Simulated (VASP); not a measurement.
A run of VASP 6.6.1:

Contents of INCAR:

```
PREC = Accurate ; ENCUT = 400
EDIFF = 1E-6 ; ISMEAR = 1
SIGMA = 0.1 ; LREAL = F
LASPH = T ; NELM = 120
ALGO = Normal ; ISIF = 2
LWAVE = F ; LCHARG = F
LDIPOL = T ; IDIPOL = 3
DIPOL = 0.5 0.5 0.381 ; GGA = PS
IVDW = 12 ; NBANDS = 30
GGA_COMPAT = F ; NELMDL = -8
```

File KPOINTS:

```
Automatic mesh
0
Gamma
  9 9 1
```

Contents of POSCAR:

```
Al
1.0
    0.0000000284      5.3986024703      0.0000000000
   -4.6753268984     -2.6993012106      0.0000000000
    0.0000000000      0.0000000000     24.5947325440
Al
12
Direct
    0.0000000000      0.0000000000      0.2846137882
    0.0000000000      0.5000000000      0.2846137882
    0.5000000000      1.0000000000      0.2846137882
    0.5000000000      0.5000000000      0.2846137882
    0.3333333333      0.1666666667      0.3805515989
    0.3319462872      0.6664694418      0.3805176031
    0.8345231545      0.1680537128      0.3805176031
    0.8335305582      0.6654768455      0.3805176031
    0.6667556589      0.3363352221      0.4773271815
    0.6666666667      0.8333333333      0.4734875361
    0.1636647779      0.3304204369      0.4773271815
    0.1695795631      0.8332443411      0.4773271815
```

Potentials or basis: VASP PAW PBE potentials, release 64 (Al).

Command:

```sh
$ cat potpaw_PBE.64/Al/POTCAR > POTCAR
$ mpirun -np 1 vasp_std > vasp.out
```

Hardware: 1 thread of Intel(R) Xeon(R) Processor (Emerald Rapids), on a shared host.

Q: Estimate the wall time of this run.

A: Wall time 8.2 min on 1 thread of Intel(R) Xeon(R) Processor (Emerald Rapids) (shared host), peak memory 0.52 GiB. Counts: scf iterations 28, k points 15.
